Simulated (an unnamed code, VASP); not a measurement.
# One calculation of CsBe3Ag, two programs

INCAR

```
ALGO = Normal
EDIFF = 1E-7
ENCUT = 520
GGA = PE
ISIF = 2
ISMEAR = 0
LASPH = T
LCHARG = F
LREAL = F
LWAVE = F
NBANDS = 21
NELM = 60
PREC = Accurate
SIGMA = 0.1
```

The input KPOINTS:

```
k-points
0
Gamma
  4 4 4
```

File POSCAR:

```
CsBe3Ag
1.0
    4.3187450300      0.0000000000      0.0000000000
    0.0000000000      4.3187450300      0.0000000000
    0.0000000000      0.0000000000      4.3187450300
Cs Be Ag
1 3 1
Direct
    0.0000000000      0.0000000000      0.0000000000
    0.0000000000      0.5000000000      0.5000000000
    0.5000000000      0.0000000000      0.5000000000
    0.5000000000      0.5000000000      0.0000000000
    0.5000000000      0.5000000000      0.5000000000
```

Input for the unnamed code:

```yaml
crystal:
  lattice:
    - [4.31874503, 0.0, 0.0]
    - [0.0, 4.31874503, 0.0]
    - [0.0, 0.0, 4.31874503]
  atoms:
    - { symbol: Cs, position: [0.0, 0.0, 0.0] }
    - { symbol: Be, position: [0.0, 0.5, 0.5] }
    - { symbol: Be, position: [0.5, 0.0, 0.5] }
    - { symbol: Be, position: [0.5, 0.5, 0.0] }
    - { symbol: Ag, position: [0.5, 0.5, 0.5] }
basis:
  ecutwfc: 420
kpoints:
  mp_grid: { grid: [4, 4, 4] }
hamiltonian:
  xc: pbe
scf:
  occupations: { method: gaussian, width: 0.1 }
  lower_state_search: "off"
output:
  forces: true
  stress: true
  eigenvalues: true
```

Change from the starting cell: species swapped into the TlCuCl3 type (Pm-3m, No. 221).

Alike in both runs: task single point; functional PBE; k mesh 4 × 4 × 4; occupations gaussian, width 0.1 eV; no spin polarisation.

|  | VASP | unnamed code |
| --- | --- | --- |
| version | VASP 6.6.1 | unnamed code |
| potentials or method | VASP PAW PBE potentials, release 64 (Cs_sv, Be, Ag) | scalar-relativistic, plane waves, PAW |
| plane-wave cutoff (eV) | 520 | 420 |
| valence electrons in the cell | 26 | 34 |

```csv
,VASP,unnamed code,unnamed code less VASP
gap on the k mesh at the Fermi level (eV),0.29,0.33,+0.039
least direct gap on the mesh (eV),0.56,0.61,+0.046
pressure (GPa),20.8,20.7,-0.05
```

VASP's potentials hold 26 valence electrons a cell and the unnamed code's 34, so a difference there can come from the potentials and not from the codes.

Neither program's run includes spin-orbit coupling.

How long it took:

|  | unnamed code | VASP |
| --- | --- | --- |
| wall time | 0.87 s | not given |
| run on | 1 thread | 1 core |
| processor | Intel Xeon 6975P-C (Granite Rapids) | Intel Xeon 6975P-C (Granite Rapids) |
| launch command | `dft run input.yaml --threads 1 --pin off --max-ram 2560MiB --backend cpu --events-out ev --progress --plain --runs-dir out` | `mpirun -np 1 vasp_std > vasp.out` |

Each time is that of a single run on a host shared with other jobs, which can slow it. A run may also have computed things that aren't shown. The unnamed code was a development build. These times show the scale of the cost.
